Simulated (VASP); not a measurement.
Input of a VASP 6.6.1 run:

Contents of POSCAR:

```
CdS
1.0
    4.2895393212      0.0000000000      0.0000000000
   -2.1447696606      3.7148500227      0.0000000000
    0.0000000000      0.0000000000      6.9689908047
Cd S
2 2
Direct
    0.3333333333      0.6666666667     -0.0009631164
    0.6666666667      0.3333333333      0.4990368836
    0.3333333333      0.6666666667      0.3759631164
    0.6666666667      0.3333333333      0.8759631164
```

INCAR.step1

```
  ALGO = Normal
  EDIFF = 1E-5
  ENCUT = 520
  GGA = PE
  ISIF = 2
  ISMEAR = 0
  KPAR = 4
  LASPH = T
  LCHARG = F
  LREAL = F
  LWAVE = T
  NBANDS = 26
  NELM = 100
  PREC = Accurate
  SIGMA = 0.01
```

INCAR.step2

```
  ALGO = Normal
  EDIFF = 1E-6
  ENCUT = 520
  GGA = PE
  HFSCREEN = 0.2079
  ISIF = 2
  ISMEAR = 0
  ISTART = 1
  KPAR = 4
  LASPH = T
  LCHARG = F
  LHFCALC = T
  LREAL = F
  LWAVE = F
  NBANDS = 26
  NELM = 100
  PREC = Accurate
  PRECFOCK = Normal
  SIGMA = 0.01
```

Contents of KPOINTS:

```
k-points
0
Gamma
  6 6 4
```

Potentials or basis: VASP PAW PBE potentials, release 64 (Cd, S).

The run is started by

```sh
$ cat potpaw_PBE.64/Cd/POTCAR potpaw_PBE.64/S/POTCAR > POTCAR
$ cp INCAR.step1 INCAR
$ mpirun -np 4 vasp_std > vasp.out
$ cp INCAR.step2 INCAR
$ mpirun -np 4 vasp_std > vasp.out
```

(1) What does it give for the band gap on the k mesh?

(2) Estimate the largest force.

(3) Predict the pressure.

## Answers

(1) 1.95 eV.

(2) 0.004 eV/Å.

(3) -4.0 GPa.

Caveat: the cell differs from its parent crystal (strain +3.0%); the cell stands under tension; the PAW data sets were made with another functional, which shifts forces and pressure a little.

The HSE06 single point behind this (4 atoms in its input) took 47 min on 4 MPI ranks of AMD EPYC 9R14 (Zen 4). The host was shared with other jobs, which can slow a run.
